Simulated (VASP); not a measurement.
# BaTe (P6_3/mmc) in VASP: further runs, part 2 of 2

VASP 6.6.1.

**4. Single point, PBE**

This run uses another cell than the first one, of 54.08 Å³/atom.

File INCAR:

```
SYSTEM = BaTe
PREC     = Accurate       ! precision mode
ENCUT    = 520            ! plane-wave cutoff, eV
EDIFF    = 1E-7           ! SCF threshold, eV
ISMEAR   = 0              ! smearing method
SIGMA    = 0.01           ! smearing width, eV
LREAL    = .FALSE.        ! projectors in reciprocal space
LASPH    = .TRUE.         ! aspherical terms in the spheres
NELM     = 60             ! most SCF steps
ALGO     = Normal         ! electronic algorithm
ISIF     = 2              ! what is computed and relaxed
LWAVE    = .FALSE.        ! write WAVECAR
LCHARG   = .FALSE.        ! write CHGCAR
GGA      = PE             ! functional
NBANDS   = 24             ! bands
```

File KPOINTS:

```
Automatic mesh
0
G
  6 6 4
  0 0 0
```

File POSCAR:

```
BaTe
1.0
    5.9721826746      0.0000000000      0.0000000000
   -2.9860913373      5.1720619122      0.0000000000
    0.0000000000      0.0000000000      7.0036858605
Ba Te
2 2
Direct
    0.3333333333      0.6666666667     -0.0625000000
    0.6666666667      0.3333333333      0.4375000000
    0.3333333333      0.6666666667      0.4375000000
    0.6666666667      0.3333333333      0.9375000000
```

Potentials or basis: VASP PAW PBE potentials, release 64 (Ba_sv, Te).

On the command line:

```sh
$ cat potpaw_PBE.64/Ba_sv/POTCAR potpaw_PBE.64/Te/POTCAR > POTCAR
$ mpirun -np 1 vasp_std > vasp.out
```

OUTCAR:

```text
SYSTEM = BaTe
   PREC = Accurate
   ENCUT = 520
   EDIFF = 1E-7
   ISMEAR = 0
   LREAL = .FALSE.
   LASPH = .TRUE.
   NELM = 60
   ISIF = 2
   GGA = PE

 ion  position               nearest neighbor table
   1  0.333  0.667  0.938-   4 3.45   4 3.45   4 3.45   3 3.50   3 3.50
   2  0.667  0.333  0.438-   3 3.45   3 3.45   3 3.45   4 3.50   4 3.50
   3  0.333  0.667  0.438-   2 3.45   2 3.45   2 3.45   1 3.50   1 3.50
   4  0.667  0.333  0.938-   1 3.45   1 3.45   1 3.45   2 3.50   2 3.50

  LATTYP: Found a hexagonal cell.
 ALAT       =     5.9721826746
 C/A-ratio  =     1.1727179562
[... 762 lines left out ...]
  --------------------------------------------------------------------------------------
  -------------------------------------------------------------------------------------
  Total        0.2959467      0.2959467      0.3666648     -0.0000000      0.0000000      0.0000000
  in kB        2.1917982      2.1917982      2.7155412     -0.0000000      0.0000000      0.0000000
  external PRESSURE =       2.3663792 kB  Pullay stress =       0.0000000 kB

 VOLUME and BASIS-vectors are now :
 -----------------------------------------------------------------------------
  energy-cutoff  :      520.00
  volume of cell :      216.33
      direct lattice vectors                 reciprocal lattice vectors
     5.972182675  0.000000000  0.000000000     0.167442969  0.096673243  0.000000000
    -2.986091337  5.172061912  0.000000000     0.000000000  0.193346487  0.000000000
     0.000000000  0.000000000  7.003685861     0.000000000  0.000000000  0.142781961

 POSITION                                       TOTAL-FORCE (eV/Angst)
 -----------------------------------------------------------------------------------
     -0.00000      3.44804      6.56596        -0.000000      0.000000      0.000000
      2.98609      1.72402      3.06411         0.000000     -0.000000      0.000000
     -0.00000      3.44804      3.06411         0.000000     -0.000000     -0.000000
      2.98609      1.72402      6.56596        -0.000000      0.000000     -0.000000
 -----------------------------------------------------------------------------------
    total drift:                               -0.000000      0.000000      0.000001

  FREE ENERGIE OF THE ION-ELECTRON SYSTEM (eV)
  ---------------------------------------------------
  free  energy   TOTEN  =       -16.7773156618 eV

  energy  without entropy=      -16.7773156618  energy(sigma->0) =      -16.77731566
```

OSZICAR:

```text
N       E                     dE             d eps       ncg     rms          rms(c)
DAV:   1     0.225185944259E+03    0.22519E+03   -0.12060E+04  1008   0.107E+03
DAV:   2     0.438540777178E+01   -0.22080E+03   -0.21002E+03  1328   0.205E+02
DAV:   3    -0.162937059767E+02   -0.20679E+02   -0.20565E+02  1448   0.698E+01
DAV:   4    -0.173293243742E+02   -0.10356E+01   -0.10345E+01  1672   0.134E+01
DAV:   5    -0.173441169219E+02   -0.14793E-01   -0.14791E-01  1296   0.176E+00    0.516E+00
DAV:   6    -0.168282289971E+02    0.51589E+00   -0.78754E-01  1424   0.287E+00    0.351E+00
DAV:   7    -0.167483166304E+02    0.79912E-01   -0.60939E-01  1296   0.277E+00    0.128E+00
DAV:   8    -0.167658971229E+02   -0.17580E-01   -0.77218E-02  1256   0.123E+00    0.309E-01
DAV:   9    -0.167720358196E+02   -0.61387E-02   -0.11530E-02  1320   0.460E-01    0.181E-01
DAV:  10    -0.167749238289E+02   -0.28880E-02   -0.15433E-03  1248   0.153E-01    0.609E-02
DAV:  11    -0.167771389490E+02   -0.22151E-02   -0.29025E-03  1128   0.195E-01    0.423E-02
DAV:  12    -0.167772909835E+02   -0.15203E-03   -0.22185E-04  1312   0.576E-02    0.103E-02
DAV:  13    -0.167773120928E+02   -0.21109E-04   -0.41877E-05  1232   0.241E-02    0.997E-03
DAV:  14    -0.167773152537E+02   -0.31609E-05   -0.71300E-06  1328   0.105E-02    0.181E-03
DAV:  15    -0.167773157384E+02   -0.48473E-06   -0.11594E-06  1104   0.418E-03    0.796E-04
DAV:  16    -0.167773155192E+02    0.21919E-06   -0.75007E-08  1032   0.122E-03    0.972E-04
DAV:  17    -0.167773156246E+02   -0.10535E-06   -0.28049E-08   936   0.777E-04    0.331E-04
DAV:  18    -0.167773156618E+02   -0.37221E-07   -0.64575E-09   888   0.369E-04
   1 F= -.16777316E+02 E0= -.16777316E+02  d E =-.819780E-53
```

It took 2.4 min on 1 thread of Intel Xeon Platinum 8488C (Sapphire Rapids), shared host; peak memory 0.39 GiB.

What came out:

- Free energy: -16.7773 eV
- Pressure: 0.2 GPa
- Band gap on the k mesh: 1.89 eV (least direct gap 2.17 eV)

Caveat: the structure was generated, so it needn't be the stable form of BaTe; spin-orbit coupling is left out, which moves the levels of the heavy elements. A k mesh can miss the band edges.

**5. Single point, PBE**

This run uses another cell than the first one, of 54.08 Å³/atom.

File INCAR:

```
PREC = Accurate
ENCUT = 520
EDIFF = 1E-6
ISMEAR = 0
SIGMA = 0.01
LREAL = F
LASPH = T
NELM = 60
ALGO = Normal
ISIF = 2
LWAVE = F
LCHARG = F
GGA = PE
NBANDS = 24
```

File KPOINTS:

```
regular mesh
0
Gamma
  6 6 4
```

File POSCAR:

```
BaTe
1.0
    5.9721826746      0.0000000000      0.0000000000
   -2.9860913373      5.1720619122      0.0000000000
    0.0000000000      0.0000000000      7.0036858605
Ba Te
2 2
Direct
    0.3333333333      0.6666666667     -0.0624967047
    0.6666666667      0.3333333333      0.4375032953
    0.3333333333      0.6666666667      0.4374967047
    0.6666666667      0.3333333333      0.9374967047
```

On the command line:

```sh
$ cat potpaw_PBE.64/Ba_sv/POTCAR potpaw_PBE.64/Te/POTCAR > POTCAR
$ mpirun -np 1 vasp_std > vasp.out
```

Run time: 1.9 min. Hardware: 1 thread of Intel Xeon Platinum 8488C (Sapphire Rapids), shared host; peak memory 0.39 GiB.

It converged, with:

| Item | Value |
| --- | --- |
| Free energy | -16.7773 eV |
| Pressure | 0.2 GPa |
| Band gap on the k mesh | 1.89 eV (least direct gap 2.17 eV) |

Levels at points of the mesh, in eV from the valence-band top:
| k point | band 13 | band 14 | band 15 | band 16 | band 17 | band 18 | band 19 | band 20 |
| --- | --- | --- | --- | --- | --- | --- | --- | --- |
| (0.00, 0.00, 0.00) | -0.94 | -0.93 | -0.93 | 0.00 | 2.32 | 2.74 | 2.74 | 3.60 |
| (0.50, 0.00, 0.00) | -0.84 | -0.76 | -0.53 | -0.39 | 2.32 | 2.74 | 2.90 | 3.81 |
| (0.00, 0.00, 0.50) | -1.09 | -1.09 | -1.09 | -1.09 | 3.14 | 3.14 | 4.19 | 4.19 |
| (0.50, 0.00, 0.50) | -0.91 | -0.91 | -0.74 | -0.74 | 3.10 | 3.10 | 3.84 | 3.84 |

Caveat: the structure was generated, so it needn't be the stable form of BaTe; spin-orbit coupling is left out, which moves the levels of the heavy elements. A k mesh can miss the band edges.

**6. The runs side by side**

| cell | gap on the mesh (eV) | pressure (GPa) |
| --- | --- | --- |
| a = 5.850, b = 5.850, c = 6.861 Å, angles 90.0, 90.0, 120.0°, 4 atoms | 1.77 | 1.9 |
| a = 5.912, b = 5.912, c = 6.933 Å, angles 90.0, 90.0, 120.0°, 4 atoms | 1.83 | 1.0 |
| a = 5.972, b = 5.972, c = 7.004 Å, angles 90.0, 90.0, 120.0°, 4 atoms | 1.89 | 0.2 |

Alike in all rows: task single point; level PBE; potentials or basis VASP PAW PBE potentials, release 64 (Ba_sv, Te); no spin polarisation; k mesh 6 × 6 × 4; cutoff (eV) 520; smearing gaussian 0.01 eV.

Caveats: the structure was generated, so it needn't be the stable form of BaTe; spin-orbit coupling is left out, which moves the levels of the heavy elements.

Total energies depend on the potentials used, so only differences within one code and one set of settings carry meaning.
